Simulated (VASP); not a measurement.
MnO2, 3 atoms in the cell. Symmetry: R-3m, No. 166, trigonal system. The conventional cell has a = 2.857 Å, b = 2.857 Å, c = 13.752 Å, α = 90.00°, β = 90.00°, γ = 120.00°. Within 2.5 Å of Mn (site symmetry -3m) lie 6 O at 1.90 Å. Within 2.6 Å of O (site symmetry 3m) lie 3 Mn at 1.90 Å and 3 O at 2.51 Å. 

- Program: VASP 6.6.1
- Task: single point
- Functional: revPBE
- Potentials or basis: VASP PAW PBE potentials, release 64 (Mn_sv, O)
- Cutoff: 700 eV
- k mesh: 5 × 5 × 5
- Occupations: methfessel-paxton, width 0.1 eV
- Spin: collinear spin, ferromagnetic start
- Starting moments: [4.0, 0.0, 0.0] μB
- Dipole correction: no
- Further INCAR settings: ALGO = Normal; EDIFF = 1e-06; NBANDS = 24; ISYM = 0

Potentials or basis: VASP PAW PBE potentials, release 64 (Mn_sv, O).

The run is started by

```sh
$ cat potpaw_PBE.64/Mn_sv/POTCAR potpaw_PBE.64/O/POTCAR > POTCAR
$ mpirun -np 1 vasp_std > vasp.out
```

Hardware: 1 thread of AMD EPYC 7571, on a shared host.

Question: Estimate the wall time of this run.

Answer: Run time: 22 min on 1 thread of AMD EPYC 7571, on a shared host, peak memory 0.34 GiB. Counts: scf iterations 17, k points 63.
